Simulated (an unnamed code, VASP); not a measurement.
# Two plane-wave programs on Sn4C3

File POSCAR:

```
Sn4C3
1.0
    0.0000000000     -1.9785620000      3.3385580000
    0.7584320000     -1.8274160000     -3.3385580000
    9.9287610000      0.0000000000      0.0000000000
Sn C
4 3
Direct
    0.2950000000      0.5900000000      0.1150000000
    0.8710000000      0.7420000000      0.3870000000
    0.7040000000      0.4080000000      0.8880000000
    0.1310000000      0.2620000000      0.6070000000
    0.2190000000      0.4380000000      0.3430000000
    0.7830000000      0.5660000000      0.6510000000
    0.0000000000      0.0000000000      0.0000000000
```

INCAR.step1

```
PREC = Accurate
ENCUT = 520
ISMEAR = -1
SIGMA = 0.1
LREAL = False
LASPH = True
NELM = 60
NBANDS = 43
GGA = PE
ALGO = Normal
EDIFF = 1E-4
LWAVE = True
LCHARG = False
KPAR = 4
```

File INCAR.step2:

```
PREC = Accurate
ENCUT = 520
EDIFF = 1E-6
ISMEAR = -1
SIGMA = 0.1
LREAL = False
LASPH = True
NELM = 60
ALGO = Normal
ISIF = 2
LWAVE = False
LCHARG = False
METAGGA = R2SCAN
LMIXTAU = True
NBANDS = 43
ISTART = 1
KPAR = 4
```

File KPOINTS:

```
regular mesh
0
Gamma
  8 8 8
```

Input for the unnamed code:

```yaml
crystal:
  lattice:
    - [0.0, -1.978562, 3.338558]
    - [0.758432, -1.827416, -3.338558]
    - [9.928761, 0.0, 0.0]
  atoms:
    - { symbol: Sn, position: [0.295, 0.59, 0.115] }
    - { symbol: C, position: [0.219, 0.438, 0.343] }
    - { symbol: Sn, position: [0.871, 0.742, 0.387] }
    - { symbol: Sn, position: [0.704, 0.408, 0.888] }
    - { symbol: C, position: [0.783, 0.566, 0.651] }
    - { symbol: C, position: [0.0, 0.0, 0.0] }
    - { symbol: Sn, position: [0.131, 0.262, 0.607] }
  symmetry: { tolerance: 0.0003 }
kpoints:
  mp_grid: { grid: [8, 8, 8], shift: [0, 0, 0] }
magnetization:
  spin_polarized: false
scf:
  occupations: { method: fermi_dirac }
  lower_state_search: "off"
  max_iter: 200
hamiltonian:
  pseudopotentials: { kind: paw }
  xc: r2scan
basis:
  ecutwfc: 500
  fft_grid_basis: typed
output:
  forces: true
  stress: true
  eigenvalues: true
  populations: true
  elf: true
  write_potential: true
  volumetric_format: npy
  dos:
    e_range: [-12, 8]
    de: 0.05
    projected: { site_lists: { C: [C], Sn: [Sn] } }
checkpoint:
  read: saved_state
```

Alike in both runs: task single point; functional r2SCAN; k mesh 8 × 8 × 8; no spin polarisation.

|  | VASP | unnamed code |
| --- | --- | --- |
| version | VASP 6.6.1 | unnamed code |
| potentials or method | VASP PAW PBE potentials, release 64 (Sn_d, C) | PAW plane waves |
| plane-wave cutoff (eV) | 520 | 500 |
| occupations | fermi-dirac, width 0.1 eV | fermi-dirac |
| valence electrons in the cell | 68 | 68 |

The unnamed code gave:

```
pressure (GPa)                     : 4.5
rms of the force components (eV/Å) : 0.381
```

Task: Which values does VASP return?

Result: Pressure (GPa): 4.7; rms of the force components (eV/Å): 0.383.

VASP's potentials were made for PBE, not for r2SCAN. The unnamed code's warnings: structure snapped to symmetry.
